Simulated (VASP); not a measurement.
# MgP2Pb2 (I4/mmm) in VASP: single point with r2SCAN+rVV10

Aim: the single point of MgP2Pb2 with r2SCAN+rVV10.

Program: VASP 6.6.1. These are calculated values, not measurements. Logs are shortened: lines on timing, memory, paths and dates and some standing lists are left out, and cuts for length are marked.

### 1 The cell of the first run

It takes space group I4/mmm (No. 139, tetragonal). The conventional cell has a = 5.823 Å, b = 5.823 Å, c = 7.240 Å, α = 90.00°, β = 90.00°, γ = 90.00°. Within 3.5 Å of Mg (site symmetry 4/mmm) lie 2 P at 2.53 Å and 8 Pb at 3.43 Å. Within 3.0 Å of P (site symmetry 4mm) lie 1 P at 2.19 Å and 1 Mg at 2.53 Å and 4 Pb at 3.00 Å. Within 3.9 Å of Pb (site symmetry -4m2) lie 4 P at 3.00 Å and 4 Mg at 3.43 Å and 2 Pb at 3.62 Å.

### 2 Single point, r2SCAN+rVV10

The input, POSCAR:

```
MgP2Pb2
1.0
   -2.9115031581      2.9115031581      3.6201558337
    2.9115031581     -2.9115031581      3.6201558337
    2.9115031581      2.9115031581     -3.6201558337
Mg P Pb
1 2 2
Direct
    0.0000000000      0.0000000000      0.0000000000
    0.6509990181      0.6509990181      0.0000000000
    0.3490009819      0.3490009819      0.0000000000
    0.7500000000      0.2500000000      0.5000000000
    0.2500000000      0.7500000000      0.5000000000
```

The input, INCAR.step1:

```
ALGO = Normal ; EDIFF = 1E-4
ENCUT = 520 ; GGA = PE
ISMEAR = -1 ; LASPH = T
LCHARG = F ; LREAL = F
LWAVE = T ; NBANDS = 28
NELM = 80 ; PREC = Accurate
SIGMA = 0.03
```

The input, INCAR.step2:

```
ALGO = Normal ; BPARAM = 11.95
CPARAM = 0.0093 ; EDIFF = 1E-6
ENCUT = 520 ; ISIF = 2
ISMEAR = -1 ; ISTART = 1
IVDW_NL = 2 ; LASPH = T
LCHARG = T ; LELF = T
LMIXTAU = T ; LREAL = F
LUSE_VDW = T ; LVHAR = T
LWAVE = F ; METAGGA = R2SCAN
NBANDS = 28 ; NELM = 80
PREC = Accurate ; SIGMA = 0.03
```

The input, KPOINTS:

```
k-points
0
Gamma
  8 8 8
```

Potentials or basis: VASP PAW PBE potentials, release 64 (Mg, P, Pb_d).

The run is started by

```
$ cat potpaw_PBE.64/Mg/POTCAR potpaw_PBE.64/P/POTCAR potpaw_PBE.64/Pb_d/POTCAR > POTCAR
$ cp INCAR.step1 INCAR
$ mpirun -np 1 vasp_std > vasp.out
$ cp INCAR.step2 INCAR
$ mpirun -np 1 vasp_std > vasp.out
```

OUTCAR:

```text
BPARAM = 11.95
   EDIFF = 1E-6
   ENCUT = 520
   ISIF = 2
   ISMEAR = -1
   ISTART = 1
   IVDW_NL = 2
   LASPH = T
   LREAL = F
   METAGGA = R2SCAN
   NELM = 80
   PREC = Accurate

 ion  position               nearest neighbor table
   1  0.000  0.000  0.000-   2 2.53   3 2.53   4 3.43   5 3.43   4 3.43   5 3.43   4 3.43   5 3.43
                             4 3.43   5 3.43
   2  0.651  0.651  0.000-   3 2.19   1 2.53   5 3.00   4 3.00   4 3.00   5 3.00
   3  0.349  0.349  0.000-   2 2.19   1 2.53   4 3.00   5 3.00   5 3.00   4 3.00
   4  0.750  0.250  0.500-   3 3.00   2 3.00   3 3.00   2 3.00   1 3.43   1 3.43   1 3.43   1 3.43
                             5 3.62   5 3.62   5 4.12   5 4.12   5 4.12   5 4.12
   5  0.250  0.750  0.500-   3 3.00   2 3.00   3 3.00   2 3.00   1 3.43   1 3.43   1 3.43   1 3.43
                             4 3.62   4 3.62   4 4.12   4 4.12   4 4.12   4 4.12

  LATTYP: Found a body centered tetragonal cell.
 ALAT       =     5.8230063162
 C/A-ratio  =     1.2433975294

  Lattice vectors:

 A1 = (  -2.9115031581,   2.9115031581,   3.6201558337)
 A2 = (   2.9115031581,  -2.9115031581,   3.6201558337)
 A3 = (   2.9115031581,   2.9115031581,  -3.6201558337)

Analysis of symmetry for initial positions (statically):
=====================================================================
 Subroutine PRICEL returns:
 Original cell was already a primitive cell.

 Routine SETGRP: Setting up the symmetry group for a
 body centered tetragonal supercell.

 Subroutine GETGRP returns: Found 16 space group operations
 (whereof 16 operations were pure point group operations)
 out of a pool of 16 trial point group operations.

The static configuration has the point symmetry D_4h.

Analysis of symmetry for dynamics (positions and initial velocities):
=====================================================================
 Subroutine PRICEL returns:
 Original cell was already a primitive cell.

 Routine SETGRP: Setting up the symmetry group for a
 body centered tetragonal supercell.

 Subroutine GETGRP returns: Found 16 space group operations
 (whereof 16 operations were pure point group operations)
 out of a pool of 16 trial point group operations.

The dynamic configuration has the point symmetry D_4h.

 Subroutine INISYM returns: Found 16 space group operations
 (whereof 16 operations are pure point group operations),
 and found     1 'primitive' translations

----------------------------------------------------------------------------------------
[... 97 lines left out ...]
   ENCUT  =  520.0 eV  38.22 Ry    6.18 a.u.  10.19 10.19 10.19*2*pi/ulx,y,z
   NELM   =     80;   NELMIN=  2; NELMDL=  0     # of ELM steps
   EDIFF  = 0.1E-05   stopping-criterion for ELM
   LREAL  =      F    real-space projection
   EDIFFG = 0.1E-04   stopping-criterion for IOM
   NSW    =      0    number of steps for IOM
   IBRION =     -1    ionic relax: 0-MD 1-quasi-New 2-CG
   NFREE  =      0    steps in history (QN), initial steepest desc. (CG)
   ISIF   =      2    stress and relaxation
   ISYM   =      2    0-nonsym 1-usesym 2-fastsym
   POTIM  = 0.5000    time-step for ionic-motion
   TEBEG  =    0.0;   TEEND  =   0.0 temperature during run
   PSTRESS=    0.0 pullay stress
   NELECT =      40.0000    total number of electrons
   NUPDOWN=      -1.0000    fix difference up-down
   EMIN   =  10.00;   EMAX   =-10.00  energy-range for DOS
   EFERMI =   0.00;   METHOD = LEGACY
   ISMEAR =    -1;   SIGMA  =   0.03  broadening in eV -4-tet -1-fermi 0-gaus
   EFERMI_NEDOS =   21; number of points for ismear=-14 and -15
   IALGO  =     38    algorithm
   IMIX   =      4    mixing-type and parameters
     AMIX     =   0.40;   BMIX     =  1.00
     AMIX_MAG =   1.60;   BMIX_MAG =  1.00
  volume/ion in A,a.u.               =      24.55       165.67
  Fermi-wavevector in a.u.,A,eV,Ry     =   1.126560  2.128889 17.267656  1.269137
  Thomas-Fermi vector in A             =   2.263242
   LORBIT       =      0    0 simple, 1 ext, 2 COOP (PROOUT), +10 PAW based schemes
   METAGGA = R2SCAN    functional components
   LHFCALC =     F    Hartree Fock is set to
   AEXX    =    0.0000 exact exchange contribution
   IVDW_NL    =     2    kernel type
   BPARAM     =11.9500
   IVDW    =     0    specifies the selected vdW correction
   LEPSILON=     F    determine dielectric tensor
   LRPA    =     F    only Hartree local field effects (RPA)
 non-spin polarized calculation
  energy-cutoff  :      520.00
  volume of cell :      122.75
 maximum number of plane-waves:      3328
 NGX is ok and might be reduce to    42

 number of electron      40.0000004 magnetization

 Free energy of the ion-electron system (eV)
  ---------------------------------------------------
  ext. energy  EPLUGINS =         0.00000000
  ---------------------------------------------------
  free energy    TOTEN  =      -133.10592313 eV

  energy without entropy =     -133.09706721  energy(sigma->0) =     -133.10149517

 E-fermi :   6.0559     XC(G=0): -10.3069

 val. band max:        6.0260955403   @ k =  -0.2500   0.5000   0.1250
 cond. band min:       6.0607368441   @ k =   0.2500   0.2500   0.2500
 fundamental gap:      0.0346413038
 Fermi energy:         6.0559285934

 k-point     1 :       0.0000    0.0000    0.0000
  band No.  band energies     occupation
      1     -11.6107      2.00000
      2     -11.6094      2.00000
      3     -11.5492      2.00000
      4     -11.5357      2.00000
      5     -11.5357      2.00000
      6     -11.5130      2.00000
[... 733 lines left out ...]
     27      11.8820      0.00000
     28      12.1248      0.00000

 [... further k-points ...]
[... 5 lines left out ...]
  --------------------------------------------------------------------------------------
  -------------------------------------------------------------------------------------
  Total        0.2608347      0.2608347     -0.5547683      0.0000000      0.0000000      0.0000000
  in kB        3.4045064      3.4045064     -7.2410312      0.0000000      0.0000000      0.0000000
  external PRESSURE =      -0.1440061 kB  Pullay stress =       0.0000000 kB

 VOLUME and BASIS-vectors are now :
 -----------------------------------------------------------------------------
  energy-cutoff  :      520.00
  volume of cell :      122.75
      direct lattice vectors                 reciprocal lattice vectors
    -2.911503158  2.911503158  3.620155834     0.000000000  0.171732598  0.138115601
     2.911503158 -2.911503158  3.620155834     0.171732598  0.000000000  0.138115601
     2.911503158  2.911503158 -3.620155834     0.171732598  0.171732598  0.000000000

 POSITION                                       TOTAL-FORCE (eV/Angst)
 -----------------------------------------------------------------------------------
      0.00000      0.00000      0.00000        -0.000000     -0.000000      0.000000
      0.00000      0.00000      4.71344        -0.000000     -0.000000     -0.048951
      0.00000      0.00000      2.52688         0.000000      0.000000      0.048951
      0.00000      2.91150      1.81008        -0.000000     -0.000000     -0.000000
      2.91150      0.00000      1.81008        -0.000000     -0.000000     -0.000000
 -----------------------------------------------------------------------------------
    total drift:                               -0.000000     -0.000000      0.000000

  FREE ENERGIE OF THE ION-ELECTRON SYSTEM (eV)
  ---------------------------------------------------
  free  energy   TOTEN  =      -133.1059231344 eV

  energy  without entropy=     -133.0970672093  energy(sigma->0) =     -133.10149517
```

OUTCAR.step1:

```text
EDIFF = 1E-4
   ENCUT = 520
   GGA = PE
   ISMEAR = -1
   LASPH = T
[... 979 lines left out ...]
      0.00000      0.00000      4.71344         0.000000      0.000000     -0.071373
      0.00000      0.00000      2.52688        -0.000000     -0.000000      0.071373
      0.00000      2.91150      1.81008         0.000000      0.000000      0.000000
      2.91150      0.00000      1.81008         0.000000      0.000000     -0.000000
 -----------------------------------------------------------------------------------
    total drift:                               -0.000000     -0.000000      0.000000

  FREE ENERGIE OF THE ION-ELECTRON SYSTEM (eV)
  ---------------------------------------------------
  free  energy   TOTEN  =       -18.8452219846 eV

  energy  without entropy=      -18.8368149418  energy(sigma->0) =      -18.84101846
```

Wall time 18 min (1 thread of Intel Xeon 8481C, shared host); peak memory 0.68 GiB.

What came out:

```
Free energy            : -133.1059 eV
Pressure               : 0.0 GPa
Largest force          : 0.049 eV/Å
Band gap on the k mesh : zero (bands 20 and 21 overlap by 1.48 eV)
```

Forces on the atoms (eV/Å):
```
Mg   0.000  0.000  0.000
P    0.000  0.000 -0.049
P    0.000  0.000  0.049
Pb   0.000  0.000  0.000
Pb   0.000  0.000  0.000
```

Caveat: the PAW data sets were made with another functional, which shifts forces and pressure a little; spin-orbit coupling is left out, which moves the levels of the heavy elements.

The gap in the log of VASP goes by the Fermi energy; the results here count the filled bands.